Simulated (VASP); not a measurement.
# AlAs (Imm2) in VASP: further runs

AlAs is run at these levels: PBE; tasks: relaxation of the atoms.

Everything below comes from runs of VASP 6.6.1. Logs are shortened: lines on timing, memory, paths and dates and some standing lists are left out, and cuts for length are marked.

## (1) The cell of the first run

The structure is orthorhombic, space group Imm2 (No. 44). Conventional cell: a = 4.010 Å, b = 4.053 Å, c = 5.753 Å, α = 90.00°, β = 90.00°, γ = 90.00°. Within 3.3 Å of Al (site symmetry mm2) lie 4 As at 2.47 to 2.48 Å. Within 3.3 Å of As (site symmetry mm2) lie 4 Al at 2.47 to 2.48 Å.

## (2) Relaxation of the atoms, PBE (strained cell)

Input file INCAR:

```
SYSTEM = AlAs
PREC = Accurate ; ENCUT = 450
EDIFF = 1E-7 ; ISMEAR = 0
SIGMA = 0.02 ; LREAL = .FALSE.
LASPH = .TRUE. ; NELM = 120
ALGO = Normal ; ISIF = 2
LWAVE = .FALSE. ; LCHARG = .FALSE.
GGA = PE ; IBRION = 2
NSW = 60 ; EDIFFG = -0.002
GGA_COMPAT = .FALSE. ; NELMIN = 4
```

Input file KPOINTS:

```
regular mesh
0
G
  8 8 8
  0 0 0
```

Input file POSCAR:

```
AlAs
1.0
   -0.0150830129      2.8506490802      2.8766451853
    2.8506490802     -0.0150830129      2.8766451853
    2.8355660673      2.8355660673      0.0000000000
Al As
1 1
Direct
   -0.0008144926     -0.0008144926      0.0008144926
    0.2508144926      0.2508144926      0.2491855074
```

Potentials or basis: VASP PAW PBE potentials, release 64 (Al, As).

Started as:

```sh
cat potpaw_PBE.64/Al/POTCAR potpaw_PBE.64/As/POTCAR > POTCAR
mpirun -np 1 vasp_std > vasp.out
```

OUTCAR:

```text
SYSTEM = AlAs
   PREC = Accurate
   ENCUT = 450
   EDIFF = 1E-7
   ISMEAR = 0
   LREAL = .FALSE.
   LASPH = .TRUE.
   NELM = 120
   ISIF = 2
   GGA = PE
   IBRION = 2
   NSW = 60
   EDIFFG = -0.002
   NELMIN = 4

 ion  position               nearest neighbor table
   1  0.999  0.999  0.001-   2 2.47   2 2.47   2 2.48   2 2.48
   2  0.251  0.251  0.249-   1 2.47   1 2.47   1 2.48   1 2.48

  LATTYP: Found a body centered orthorhombic cell.
 ALAT       =     4.0100959894
 B/A-ratio  =     1.0106384493
 C/A-ratio  =     1.4347014101

  Lattice vectors:

 A1 = (   0.0150830129,  -2.8506490802,  -2.8766451853)
 A2 = (  -0.0150830129,   2.8506490802,  -2.8766451853)
 A3 = (   2.8506490802,  -0.0150830129,   2.8766451853)

Analysis of symmetry for initial positions (statically):
=====================================================================
 Subroutine PRICEL returns:
 Original cell was already a primitive cell.

 Routine SETGRP: Setting up the symmetry group for a
 body centered orthorhombic supercell.

 Subroutine GETGRP returns: Found  4 space group operations
 (whereof  4 operations were pure point group operations)
 out of a pool of  8 trial point group operations.

The static configuration has the point symmetry C_2v.

Analysis of symmetry for dynamics (positions and initial velocities):
=====================================================================
 Subroutine PRICEL returns:
 Original cell was already a primitive cell.

 Routine SETGRP: Setting up the symmetry group for a
 body centered orthorhombic supercell.

 Subroutine GETGRP returns: Found  4 space group operations
 (whereof  4 operations were pure point group operations)
 out of a pool of  8 trial point group operations.

The dynamic configuration has the point symmetry C_2v.

 Subroutine INISYM returns: Found  4 space group operations
 (whereof  4 operations are pure point group operations),
 and found     1 'primitive' translations

----------------------------------------------------------------------------------------

                                     Primitive cell
[... 149 lines left out ...]
  in kB        6.6943567      6.6943567      1.5691225      5.3366327      0.0000000      0.0000000
  external PRESSURE =       4.9859453 kB  Pullay stress =       0.0000000 kB

 VOLUME and BASIS-vectors are now :
 -----------------------------------------------------------------------------
  energy-cutoff  :      450.00
  volume of cell :       46.75
      direct lattice vectors                 reciprocal lattice vectors
    -0.015083013  2.850649080  2.876645185    -0.174475486  0.174475486  0.173813581
     2.850649080 -0.015083013  2.876645185     0.174475486 -0.174475486  0.173813581
     2.835566067  2.835566067  0.000000000     0.176331635  0.176331635 -0.173813581

 POSITION                                       TOTAL-FORCE (eV/Angst)
 -----------------------------------------------------------------------------------
      2.83557      2.83557      5.74860         0.000000      0.000000      0.006292
      1.41778      1.41778      1.44301        -0.000000     -0.000000     -0.006292
 -----------------------------------------------------------------------------------
    total drift:                                0.000000      0.000000     -0.000011

  FREE ENERGIE OF THE ION-ELECTRON SYSTEM (eV)
  ---------------------------------------------------
  free  energy   TOTEN  =        -9.3860492500 eV

  energy  without entropy=       -9.3860492500  energy(sigma->0) =       -9.38604925

--------------------------------------- Ionic step        2  -------------------------------------------

 number of electron       8.0000000 magnetization

 Free energy of the ion-electron system (eV)
  ---------------------------------------------------
  ext. energy  EPLUGINS =         0.00000000
  ---------------------------------------------------
  free energy    TOTEN  =        -9.38605146 eV

  energy without entropy =       -9.38605146  energy(sigma->0) =       -9.38605146

 E-fermi :   3.8316     XC(G=0):  -8.9237

 val. band max:        3.6934862052   @ k =   0.0000   0.0000   0.0000
 cond. band min:       5.1066054180   @ k =   0.5000  -0.0000   0.5000
 fundamental gap:      1.4131192128
 Fermi energy:         3.8315708892

 k-point     1 :       0.0000    0.0000    0.0000
  band No.  band energies     occupation
      1      -8.0625      2.00000
      2       3.6043      2.00000
      3       3.6069      2.00000
      4       3.6935      2.00000
      5       5.4515      0.00000
      6       7.8073      0.00000
      7       7.8842      0.00000
      8       7.9239      0.00000
[... 243 lines left out ...]
 k-point    24 :       0.2500   -0.0000    0.1250
  band No.  band energies     occupation
      1      -7.5458      2.00000
      2       0.7700      2.00000
      3       2.7567      2.00000
      4       2.8387      2.00000
      5       6.9105      0.00000
      6       7.6905      0.00000
      7       9.2246      0.00000
      8       9.2749      0.00000

 [... further k-points ...]

------------------------ aborting loop because EDIFF is reached ----------------------------------------

  FORCE on cell =-STRESS in cart. coord.  units (eV):
  Direction    XX          YY          ZZ          XY          YZ          ZX
  --------------------------------------------------------------------------------------
  -------------------------------------------------------------------------------------
  Total        0.1960067      0.1960067      0.0465567      0.1601539      0.0000000      0.0000000
  in kB        6.7172249      6.7172249      1.5955170      5.4885355      0.0000000      0.0000000
  external PRESSURE =       5.0099889 kB  Pullay stress =       0.0000000 kB

 VOLUME and BASIS-vectors are now :
 -----------------------------------------------------------------------------
  energy-cutoff  :      450.00
  volume of cell :       46.75
      direct lattice vectors                 reciprocal lattice vectors
    -0.015083013  2.850649080  2.876645185    -0.174475486  0.174475486  0.173813581
     2.850649080 -0.015083013  2.876645185     0.174475486 -0.174475486  0.173813581
     2.835566067  2.835566067  0.000000000     0.176331635  0.176331635 -0.173813581

 POSITION                                       TOTAL-FORCE (eV/Angst)
 -----------------------------------------------------------------------------------
      2.83557      2.83557      5.74891         0.000000      0.000000      0.000890
      1.41778      1.41778      1.44271        -0.000000     -0.000000     -0.000890
 -----------------------------------------------------------------------------------
    total drift:                                0.000000      0.000000     -0.000016

  FREE ENERGIE OF THE ION-ELECTRON SYSTEM (eV)
  ---------------------------------------------------
  free  energy   TOTEN  =        -9.3860514567 eV

  energy  without entropy=       -9.3860514567  energy(sigma->0) =       -9.38605146

 reached required accuracy - stopping structural energy minimisation
```

CONTCAR:

```text
AlAs
   1.00000000000000
    -0.0150830129000000    2.8506490802000002    2.8766451853000001
     2.8506490802000002   -0.0150830129000000    2.8766451853000001
     2.8355660672999998    2.8355660672999998    0.0000000000000000
  Al              As
     1     1
Direct
     0.9992382706016739    0.9992382706016739    0.0007617293983261
     0.2507617293983261    0.2507617293983261    0.2492382706016739

  0.00000000E+00  0.00000000E+00  0.00000000E+00
  0.00000000E+00  0.00000000E+00  0.00000000E+00
```

Run time: 32 s. Hardware: 1 thread of Oxide Virtual Turin-like, shared host; peak memory 0.15 GiB.

What came out:

| Quantity | Value |
| --- | --- |
| Free energy | -9.3861 eV |
| Energy gained by relaxing | 0.0 meV/atom |
| Ionic steps | 2 |
| Pressure after relaxing | 0.5 GPa |
| Band gap on the k mesh | 1.41 eV (least direct gap 1.76 eV) |

Stress tensor (GPa, compression positive):
```
0.67 0.55 0.00
0.55 0.67 0.00
0.00 0.00 0.16
```

Final structure:
```
Al As
1.0
    -0.01508    2.85065    2.87665
     2.85065   -0.01508    2.87665
     2.83557    2.83557    0.00000
Al As
1 1
Direct
  0.99924 0.99924 0.00076
  0.25076 0.25076 0.24924
```

Levels at points of the mesh, in eV from the valence-band top:
| k point | band 1 | band 2 | band 3 | band 4 | band 5 | band 6 | band 7 | band 8 |
| --- | --- | --- | --- | --- | --- | --- | --- | --- |
| (0.00, 0.00, 0.00) | -11.76 | -0.09 | -0.09 | 0.00 | 1.76 | 4.11 | 4.19 | 4.23 |
| (0.50, 0.00, 0.00) | -10.42 | -5.51 | -0.89 | -0.78 | 2.01 | 4.57 | 4.68 | 7.66 |
| (0.50, 0.50, 0.00) | -9.90 | -5.42 | -2.19 | -2.06 | 1.45 | 2.29 | 10.03 | 10.07 |
| (0.00, 0.00, 0.50) | -10.39 | -5.49 | -0.91 | -0.87 | 1.93 | 4.56 | 4.59 | 7.61 |
| (0.50, 0.00, 0.50) | -9.87 | -5.37 | -2.18 | -2.18 | 1.41 | 2.20 | 9.95 | 10.10 |

Caveat: the cell differs from its parent crystal (strained cell). A k mesh can miss the band edges.

## (3) Relaxation of the atoms, PBE (strained cell)

Input file INCAR:

```
PREC     = Accurate       # precision mode
ENCUT    = 450            # plane-wave cutoff, eV
EDIFF    = 1E-7           # SCF threshold, eV
ISMEAR   = 0              # smearing method
SIGMA    = 0.02           # smearing width, eV
LREAL    = F              # projectors in reciprocal space
LASPH    = T              # aspherical terms in the spheres
NELM     = 120            # most SCF steps
ALGO     = Normal         # electronic algorithm
ISIF     = 2              # what is computed and relaxed
LWAVE    = F              # write WAVECAR
LCHARG   = F              # write CHGCAR
GGA      = PE             # functional
IBRION   = 2              # ionic algorithm
NSW      = 60             # ionic steps
EDIFFG   = -0.002         # ionic threshold
GGA_COMPAT= F            
NELMIN   = 4
```

Input file KPOINTS:

```
regular mesh
0
Gamma
  8 8 8
```

Input file POSCAR:

```
AlAs
1.0
   -0.0146085578      2.8501746251      2.8773673967
    2.8501746251     -0.0146085578      2.8773673967
    2.8355660673      2.8355660673      0.0000000000
Al As
1 1
Direct
   -0.0007584683     -0.0007584683      0.0007584683
    0.2507584683      0.2507584683      0.2492415317
```

Potentials or basis: VASP PAW PBE potentials, release 64 (Al, As).

Started as:

```sh
cat potpaw_PBE.64/Al/POTCAR potpaw_PBE.64/As/POTCAR > POTCAR
mpirun -np 1 vasp_std > vasp.out
```

OUTCAR:

```text
PREC = Accurate
   ENCUT = 450
   EDIFF = 1E-7
   ISMEAR = 0
   LREAL = F
   LASPH = T
   NELM = 120
   ISIF = 2
   GGA = PE
   IBRION = 2
   NSW = 60
   EDIFFG = -0.002
   NELMIN = 4

 ion  position               nearest neighbor table
   1  0.999  0.999  0.001-   2 2.47   2 2.47   2 2.48   2 2.48
   2  0.251  0.251  0.249-   1 2.47   1 2.47   1 2.48   1 2.48

  LATTYP: Found a body centered orthorhombic cell.
 ALAT       =     4.0100959894
 B/A-ratio  =     1.0103038035
 C/A-ratio  =     1.4350616067

  Lattice vectors:

 A1 = (   0.0146085578,  -2.8501746251,  -2.8773673967)
 A2 = (  -0.0146085578,   2.8501746251,  -2.8773673967)
 A3 = (   2.8501746251,  -0.0146085578,   2.8773673967)

Analysis of symmetry for initial positions (statically):
=====================================================================
 Subroutine PRICEL returns:
 Original cell was already a primitive cell.

 Routine SETGRP: Setting up the symmetry group for a
 body centered orthorhombic supercell.

 Subroutine GETGRP returns: Found  4 space group operations
 (whereof  4 operations were pure point group operations)
 out of a pool of  8 trial point group operations.

The static configuration has the point symmetry C_2v.

Analysis of symmetry for dynamics (positions and initial velocities):
=====================================================================
 Subroutine PRICEL returns:
 Original cell was already a primitive cell.

 Routine SETGRP: Setting up the symmetry group for a
 body centered orthorhombic supercell.

 Subroutine GETGRP returns: Found  4 space group operations
 (whereof  4 operations were pure point group operations)
 out of a pool of  8 trial point group operations.

The dynamic configuration has the point symmetry C_2v.

[... 171 lines left out ...]
      1.41778      1.41778      1.44305        -0.000000     -0.000000     -0.002974
 -----------------------------------------------------------------------------------
    total drift:                                0.000000      0.000000      0.000036

  FREE ENERGIE OF THE ION-ELECTRON SYSTEM (eV)
  ---------------------------------------------------
  free  energy   TOTEN  =        -9.3860493293 eV

  energy  without entropy=       -9.3860493293  energy(sigma->0) =       -9.38604933

--------------------------------------- Ionic step        2  -------------------------------------------

 number of electron       8.0000000 magnetization

 Free energy of the ion-electron system (eV)
  ---------------------------------------------------
  ext. energy  EPLUGINS =         0.00000000
  ---------------------------------------------------
  free energy    TOTEN  =        -9.38604984 eV

  energy without entropy =       -9.38604984  energy(sigma->0) =       -9.38604984

 E-fermi :   3.8345     XC(G=0):  -8.9240

 val. band max:        3.6933773617   @ k =   0.0000   0.0000   0.0000
 cond. band min:       5.1065062004   @ k =   0.5000  -0.0000   0.5000
 fundamental gap:      1.4131288386
 Fermi energy:         3.8344708326

 k-point     1 :       0.0000    0.0000    0.0000
  band No.  band energies     occupation
      1      -8.0622      2.00000
      2       3.6036      2.00000
      3       3.6097      2.00000
      4       3.6934      2.00000
      5       5.4530      0.00000
      6       7.8096      0.00000
      7       7.8852      0.00000
      8       7.9228      0.00000
[... 243 lines left out ...]
 k-point    24 :       0.2500   -0.0000    0.1250
  band No.  band energies     occupation
      1      -7.5453      2.00000
      2       0.7713      2.00000
      3       2.7565      2.00000
      4       2.8391      2.00000
      5       6.9103      0.00000
      6       7.6898      0.00000
      7       9.2244      0.00000
      8       9.2769      0.00000

 [... further k-points ...]

------------------------ aborting loop because EDIFF is reached ----------------------------------------

  FORCE on cell =-STRESS in cart. coord.  units (eV):
  Direction    XX          YY          ZZ          XY          YZ          ZX
  --------------------------------------------------------------------------------------
  -------------------------------------------------------------------------------------
  Total        0.1998387      0.1998387      0.0435759      0.1555282      0.0000000      0.0000000
  in kB        6.8490975      6.8490975      1.4934840      5.3304382      0.0000000      0.0000000
  external PRESSURE =       5.0638930 kB  Pullay stress =       0.0000000 kB

 VOLUME and BASIS-vectors are now :
 -----------------------------------------------------------------------------
  energy-cutoff  :      450.00
  volume of cell :       46.75
      direct lattice vectors                 reciprocal lattice vectors
    -0.014608558  2.850174625  2.877367397    -0.174533278  0.174533278  0.173769954
     2.850174625 -0.014608558  2.877367397     0.174533278 -0.174533278  0.173769954
     2.835566067  2.835566067  0.000000000     0.176331635  0.176331635 -0.173769954

 POSITION                                       TOTAL-FORCE (eV/Angst)
 -----------------------------------------------------------------------------------
      2.83557      2.83557      5.75051         0.000000      0.000000      0.000419
      1.41778      1.41778      1.44290        -0.000000     -0.000000     -0.000419
 -----------------------------------------------------------------------------------
    total drift:                                0.000000      0.000000      0.000037

  FREE ENERGIE OF THE ION-ELECTRON SYSTEM (eV)
  ---------------------------------------------------
  free  energy   TOTEN  =        -9.3860498411 eV

  energy  without entropy=       -9.3860498411  energy(sigma->0) =       -9.38604984

 reached required accuracy - stopping structural energy minimisation
```

OSZICAR:

```text
N       E                     dE             d eps       ncg     rms          rms(c)
DAV:   1     0.113339167179E+02    0.11334E+02   -0.28089E+03  1560   0.655E+02
DAV:   2    -0.908825929247E+01   -0.20422E+02   -0.19526E+02  2032   0.826E+01
DAV:   3    -0.959990270020E+01   -0.51164E+00   -0.51164E+00  1912   0.174E+01
DAV:   4    -0.960218123595E+01   -0.22785E-02   -0.22785E-02  2384   0.129E+00
DAV:   5    -0.960218812925E+01   -0.68933E-05   -0.68931E-05  2040   0.571E-02    0.314E+00
DAV:   6    -0.941625348811E+01    0.18593E+00   -0.40534E-01  1648   0.287E+00    0.182E+00
DAV:   7    -0.938524203208E+01    0.31011E-01   -0.17532E-01  2032   0.205E+00    0.675E-01
DAV:   8    -0.938574827525E+01   -0.50624E-03   -0.10415E-02  1568   0.626E-01    0.109E-01
DAV:   9    -0.938590411072E+01   -0.15584E-03   -0.32037E-04  2328   0.139E-01    0.667E-02
DAV:  10    -0.938604747361E+01   -0.14336E-03   -0.21095E-04  1696   0.101E-01    0.104E-02
DAV:  11    -0.938604873178E+01   -0.12582E-05   -0.26133E-05  2176   0.249E-02    0.396E-03
DAV:  12    -0.938604924573E+01   -0.51395E-06   -0.18647E-06  1832   0.103E-02    0.133E-03
DAV:  13    -0.938604932930E+01   -0.83572E-07   -0.46758E-07  2104   0.355E-03
   1 F= -.93860493E+01 E0= -.93860493E+01  d E =-.938605E+01
       N       E                     dE             d eps       ncg     rms          rms(c)
DAV:   1    -0.938604978321E+01   -0.53748E-06   -0.15759E-05  1768   0.261E-02    0.956E-04
DAV:   2    -0.938604983656E+01   -0.53356E-07   -0.53750E-07  2096   0.554E-03    0.497E-04
DAV:   3    -0.938604983797E+01   -0.14118E-08   -0.72507E-09   832   0.647E-04    0.244E-04
DAV:   4    -0.938604984106E+01   -0.30913E-08   -0.36653E-09   760   0.432E-04
   2 F= -.93860498E+01 E0= -.93860498E+01  d E =-.511767E-06
```

CONTCAR:

```text
AlAs
   1.00000000000000
    -0.0146085578000000    2.8501746251000002    2.8773673967000000
     2.8501746251000002   -0.0146085578000000    2.8773673967000000
     2.8355660672999998    2.8355660672999998    0.0000000000000000
  Al              As
     1     1
Direct
     0.9992664648010841    0.9992664648010841    0.0007335351989160
     0.2507335351989159    0.2507335351989159    0.2492664648010840

  0.00000000E+00  0.00000000E+00  0.00000000E+00
  0.00000000E+00  0.00000000E+00  0.00000000E+00
```

Run time: 30 s. Hardware: 1 thread of Oxide Virtual Turin-like, shared host; peak memory 0.14 GiB.

Results:

```yaml
Free_energy: -9.3860 eV
Energy_gained_by_relaxing: 0.0 meV/atom
Ionic_steps: 2
Pressure_after_relaxing: 0.5 GPa
Band_gap_on_the_k_mesh: 1.41 eV (least direct gap 1.76 eV)
```

Final structure:
```cif
data_structure
_symmetry_space_group_name_H-M 'P 1'
_symmetry_Int_Tables_number 1
_cell_length_a 4.0501
_cell_length_b 4.0501
_cell_length_c 4.0101
_cell_angle_alpha 60.326
_cell_angle_beta 60.326
_cell_angle_gamma 60.022
_cell_volume 46.75
loop_
_atom_site_label
_atom_site_type_symbol
_atom_site_fract_x
_atom_site_fract_y
_atom_site_fract_z
_atom_site_occupancy
Al1 Al 0.99927 0.99927 0.00073 1
As1 As 0.25073 0.25073 0.24927 1
```

Caveat: the cell differs from its parent crystal (strained cell). A k mesh can miss the band edges.
